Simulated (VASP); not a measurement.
# MgO (Fm-3m) in VASP: single point with PBE

Aim: the single point of MgO with PBE.

All numbers are computed with VASP 6.6.1; they aren't measurements. Logs are shortened: lines on timing, memory, paths and dates and some standing lists are left out, and cuts for length are marked.

**1. The cell of the first run**

The structure is cubic, space group Fm-3m (No. 225). Conventional cell: a = 4.241 Å, b = 4.241 Å, c = 4.241 Å, α = 90.00°, β = 90.00°, γ = 90.00°. Within 2.8 Å of Mg (site symmetry m-3m) lie 6 O at 2.12 Å. O (site symmetry m-3m) has 6 Mg at 2.12 Å within 2.8 Å.

**2. Single point, PBE**

INCAR

```
SYSTEM = MgO
PREC = Accurate
ENCUT = 840
EDIFF = 1E-6
ISMEAR = -1
SIGMA = 0.1
LREAL = .FALSE.
LASPH = .TRUE.
NELM = 120
ALGO = Normal
ISIF = 2
LWAVE = .FALSE.
LCHARG = .TRUE.
GGA = PE
LELF = .TRUE.
LVHAR = .TRUE.
NBANDS = 15
GGA_COMPAT = .FALSE.
```

KPOINTS

```
Automatic mesh
0
G
  8 8 8
  0 0 0
```

POSCAR

```
MgO
1.0
    0.0000000000      2.1205000000      2.1205000000
    2.1205000000      0.0000000000      2.1205000000
    2.1205000000      2.1205000000      0.0000000000
Mg O
1 1
Direct
    0.0000000000      0.0000000000      0.0000000000
    0.5000000000      0.5000000000      0.5000000000
```

Potentials or basis: VASP PAW PBE potentials, release 64 (Mg_sv, O).

On the command line:

```bash
$ cat potpaw_PBE.64/Mg_sv/POTCAR potpaw_PBE.64/O/POTCAR > POTCAR
$ mpirun -np 1 vasp_std > vasp.out
```

OUTCAR:

```text
SYSTEM = MgO
   PREC = Accurate
   ENCUT = 840
   EDIFF = 1E-6
   ISMEAR = -1
   LREAL = .FALSE.
   LASPH = .TRUE.
   NELM = 120
   ISIF = 2
   GGA = PE

 ion  position               nearest neighbor table
   1  0.000  0.000  0.000-   2 2.12   2 2.12   2 2.12   2 2.12   2 2.12   2 2.12
   2  0.500  0.500  0.500-   1 2.12   1 2.12   1 2.12   1 2.12   1 2.12   1 2.12

  LATTYP: Found a face centered cubic cell.
 ALAT       =     4.2410000000

  Lattice vectors:

 A1 = (   0.0000000000,   2.1205000000,   2.1205000000)
 A2 = (   2.1205000000,   0.0000000000,   2.1205000000)
 A3 = (   2.1205000000,   2.1205000000,   0.0000000000)

Analysis of symmetry for initial positions (statically):
=====================================================================
 Subroutine PRICEL returns:
 Original cell was already a primitive cell.

 Routine SETGRP: Setting up the symmetry group for a
 face centered cubic supercell.

 Subroutine GETGRP returns: Found 48 space group operations
 (whereof 48 operations were pure point group operations)
 out of a pool of 48 trial point group operations.

The static configuration has the point symmetry O_h .

Analysis of symmetry for dynamics (positions and initial velocities):
=====================================================================
 Subroutine PRICEL returns:
 Original cell was already a primitive cell.

 Routine SETGRP: Setting up the symmetry group for a
 face centered cubic supercell.

 Subroutine GETGRP returns: Found 48 space group operations
 (whereof 48 operations were pure point group operations)
 out of a pool of 48 trial point group operations.

The dynamic configuration has the point symmetry O_h .

 Subroutine INISYM returns: Found 48 space group operations
 (whereof 48 operations are pure point group operations),
 and found     1 'primitive' translations

----------------------------------------------------------------------------------------

                                     Primitive cell

  volume of cell :      19.0697

  direct lattice vectors                    reciprocal lattice vectors
     0.000000000  2.120500000  2.120500000    -0.235793445  0.235793445  0.235793445
     2.120500000  0.000000000  2.120500000     0.235793445 -0.235793445  0.235793445
     2.120500000  2.120500000  0.000000000     0.235793445  0.235793445 -0.235793445

  length of vectors
     2.998839859  2.998839859  2.998839859     0.408406227  0.408406227  0.408406227

  position of ions in fractional coordinates (direct lattice)
     0.000000000  0.000000000  0.000000000
     0.500000000  0.500000000  0.500000000

  ion indices of the primitive-cell ions
   primitive index   ion index
                 1           1
                 2           2

----------------------------------------------------------------------------------------

 KPOINTS: Automatic mesh

Automatic generation of k-mesh.
 Grid dimensions read from file:
 generate k-points for:    8    8    8

 Generating k-lattice:

  Cartesian coordinates                     Fractional coordinates (reciprocal lattice)
    -0.029474181  0.029474181  0.029474181     0.125000000  0.000000000  0.000000000
     0.029474181 -0.029474181  0.029474181     0.000000000  0.125000000  0.000000000
     0.029474181  0.029474181 -0.029474181     0.000000000  0.000000000  0.125000000

  Length of vectors
     0.051050778  0.051050778  0.051050778

  Shift w.r.t. Gamma in fractional coordinates (k-lattice)
     0.000000000  0.000000000  0.000000000

 Subroutine IBZKPT returns following result:
 ===========================================

 Found     29 irreducible k-points:

 Following reciprocal coordinates:
            Coordinates               Weight
  0.000000  0.000000  0.000000      1.000000
  0.125000  0.000000  0.000000      8.000000
  0.250000  0.000000  0.000000      8.000000
  0.375000  0.000000  0.000000      8.000000
  0.500000  0.000000  0.000000      4.000000
  0.125000  0.125000  0.000000      6.000000
[... 16 lines left out ...]
  0.500000  0.250000  0.125000     48.000000
 -0.375000  0.250000  0.125000     24.000000
 [... further k-points ...]
   k-points           NKPTS =     29   k-points in BZ     NKDIM =     29   number of bands    NBANDS=     15
   number of dos      NEDOS =    301   number of ions     NIONS =      2
   total plane-waves  NPLWV =  21952
   dimension x,y,z NGX =    28 NGY =   28 NGZ =   28
   dimension x,y,z NGXF=    56 NGYF=   56 NGZF=   56
   ions per type =               1   1
   NGX,Y,Z   is equivalent  to a cutoff of  15.52, 15.52, 15.52 a.u.
   NGXF,Y,Z  is equivalent  to a cutoff of  31.04, 31.04, 31.04 a.u.
 SYSTEM =  MgO
   PREC   = accura    normal or accurate (medium, high low for compatibility)
   ISTART =      0    job   : 0-new  1-cont  2-samecut
   ICHARG =      2    charge: 1-file 2-atom 10-const
   ISPIN  =      1    spin polarized calculation?
   LNONCOLLINEAR =      F non collinear calculations
   LSORBIT =      F    spin-orbit coupling
   LASPH  =      T    aspherical Exc in radial PAW
   ENCUT  =  840.0 eV  61.74 Ry    7.86 a.u.   7.09  7.09  7.09*2*pi/ulx,y,z
   NELM   =    120;   NELMIN=  2; NELMDL= -5     # of ELM steps
   EDIFF  = 0.1E-05   stopping-criterion for ELM
   LREAL  =      F    real-space projection
[... 7 lines left out ...]
   TEBEG  =    0.0;   TEEND  =   0.0 temperature during run
   PSTRESS=    0.0 pullay stress
   NELECT =      16.0000    total number of electrons
   NUPDOWN=      -1.0000    fix difference up-down
   EMIN   =  10.00;   EMAX   =-10.00  energy-range for DOS
   EFERMI =   0.00;   METHOD = LEGACY
   ISMEAR =    -1;   SIGMA  =   0.10  broadening in eV -4-tet -1-fermi 0-gaus
   EFERMI_NEDOS =   21; number of points for ismear=-14 and -15
   IALGO  =     38    algorithm
   IMIX   =      4    mixing-type and parameters
     AMIX     =   0.40;   BMIX     =  1.00
     AMIX_MAG =   1.60;   BMIX_MAG =  1.00
  volume/ion in A,a.u.               =       9.53        64.34
  Fermi-wavevector in a.u.,A,eV,Ry     =   1.544068  2.917866 32.438294  2.384147
  Thomas-Fermi vector in A             =   2.649642
   LORBIT       =      0    0 simple, 1 ext, 2 COOP (PROOUT), +10 PAW based schemes
   GGA     = PE    functional components
   LHFCALC =     F    Hartree Fock is set to
   AEXX    =    0.0000 exact exchange contribution
   IVDW    =     0    specifies the selected vdW correction
   LEPSILON=     F    determine dielectric tensor
   LRPA    =     F    only Hartree local field effects (RPA)
 non-spin polarized calculation
  energy-cutoff  :      840.00
  volume of cell :       19.07
 maximum number of plane-waves:      1067
   NGX = 15   NGY = 15   NGZ = 15

 number of electron      15.9999996 magnetization

 Free energy of the ion-electron system (eV)
  ---------------------------------------------------
  ext. energy  EPLUGINS =         0.00000000
  ---------------------------------------------------
  free energy    TOTEN  =       -11.88345053 eV

  energy without entropy =      -11.88345053  energy(sigma->0) =      -11.88345053

 E-fermi :   4.8799     XC(G=0): -11.2881

 val. band max:        2.7694494590   @ k =   0.0000   0.0000   0.0000
 cond. band min:       7.3124131958   @ k =   0.0000   0.0000   0.0000
 fundamental gap:      4.5429637368
 Fermi energy:         4.8798615341

 k-point     1 :       0.0000    0.0000    0.0000
  band No.  band energies     occupation
      1     -69.5705      2.00000
      2     -36.2976      2.00000
      3     -36.2976      2.00000
      4     -36.2976      2.00000
      5     -14.3758      2.00000
      6       2.7694      2.00000
      7       2.7694      2.00000
      8       2.7694      2.00000
      9       7.3124      0.00000
     10      18.4585      0.00000
     11      18.4585      0.00000
     12      18.4585      0.00000
     13      22.3174      0.00000
     14      24.0752      0.00000
     15      24.0752      0.00000

 k-point     2 :       0.1250    0.0000    0.0000
  band No.  band energies     occupation
      1     -69.5690      2.00000
      2     -36.3092      2.00000
      3     -36.2987      2.00000
      4     -36.2987      2.00000
      5     -14.2142      2.00000
      6       1.8249      2.00000
      7       2.6698      2.00000
      8       2.6698      2.00000
      9       8.2280      0.00000
     10      16.7859      0.00000
     11      18.8057      0.00000
     12      18.8057      0.00000
     13      23.0860      0.00000
     14      23.0860      0.00000
     15      24.4202      0.00000

 k-point     3 :       0.2500    0.0000    0.0000
  band No.  band energies     occupation
      1     -69.5665      2.00000
      2     -36.3376      2.00000
      3     -36.3017      2.00000
      4     -36.3016      2.00000
      5     -13.7964      2.00000
      6       0.1539      2.00000
      7       2.4399      2.00000
      8       2.4399      2.00000
      9       9.6823      0.00000
     10      15.2200      0.00000
     11      19.2650      0.00000
     12      19.2650      0.00000
     13      22.6956      0.00000
     14      22.6956      0.00000
     15      24.4798      0.00000
[... 343 lines left out ...]
 k-point    23 :       0.5000    0.2500    0.1250
  band No.  band energies     occupation
      1     -69.5622      2.00000
      2     -36.3580      2.00000
      3     -36.3233      2.00000
      4     -36.3100      2.00000
      5     -13.1435      2.00000
      6      -0.8583      2.00000
      7       1.0919      2.00000
      8       1.9275      2.00000
      9      12.0989      0.00000
     10      14.2856      0.00000
     11      16.4956      0.00000
     12      19.6852      0.00000
     13      22.2404      0.00000
     14      24.9210      0.00000
     15      28.4915      0.00000

 k-point    24 :      -0.3750    0.2500    0.1250
  band No.  band energies     occupation
      1     -69.5613      2.00000
      2     -36.3645      2.00000
      3     -36.3253      2.00000
      4     -36.3124      2.00000
      5     -12.9835      2.00000
      6      -1.1393      2.00000
      7       0.8893      2.00000
      8       1.8110      2.00000
      9      12.3034      0.00000
     10      14.7787      0.00000
     11      16.0746      0.00000
     12      19.4391      0.00000
     13      23.0641      0.00000
     14      24.5889      0.00000
     15      28.6343      0.00000

 [... further k-points ...]

------------------------ aborting loop because EDIFF is reached ----------------------------------------

  FORCE on cell =-STRESS in cart. coord.  units (eV):
  Direction    XX          YY          ZZ          XY          YZ          ZX
  --------------------------------------------------------------------------------------
  -------------------------------------------------------------------------------------
  Total        0.1702433      0.1702433      0.1702433     -0.0000000      0.0000000      0.0000000
  in kB       14.3032809     14.3032809     14.3032809     -0.0000000      0.0000000      0.0000000
  external PRESSURE =      14.3032809 kB  Pullay stress =       0.0000000 kB

 VOLUME and BASIS-vectors are now :
 -----------------------------------------------------------------------------
  energy-cutoff  :      840.00
  volume of cell :       19.07
      direct lattice vectors                 reciprocal lattice vectors
     0.000000000  2.120500000  2.120500000    -0.235793445  0.235793445  0.235793445
     2.120500000  0.000000000  2.120500000     0.235793445 -0.235793445  0.235793445
     2.120500000  2.120500000  0.000000000     0.235793445  0.235793445 -0.235793445

 POSITION                                       TOTAL-FORCE (eV/Angst)
 -----------------------------------------------------------------------------------
      0.00000      0.00000      0.00000        -0.000000     -0.000000     -0.000000
      2.12050      2.12050      2.12050         0.000000      0.000000      0.000000
 -----------------------------------------------------------------------------------
    total drift:                                0.000000      0.000000      0.000000

  FREE ENERGIE OF THE ION-ELECTRON SYSTEM (eV)
  ---------------------------------------------------
  free  energy   TOTEN  =       -11.8834505260 eV

  energy  without entropy=      -11.8834505260  energy(sigma->0) =      -11.88345053
```

Run time: 11 s. Hardware: 1 thread of Intel Xeon Platinum 8488C (Sapphire Rapids), shared host; peak memory 0.15 GiB.

Results:

| Quantity | Value |
| --- | --- |
| Free energy | -11.8835 eV |
| Pressure | 1.4 GPa |
| Band gap on the k mesh | 4.54 eV |
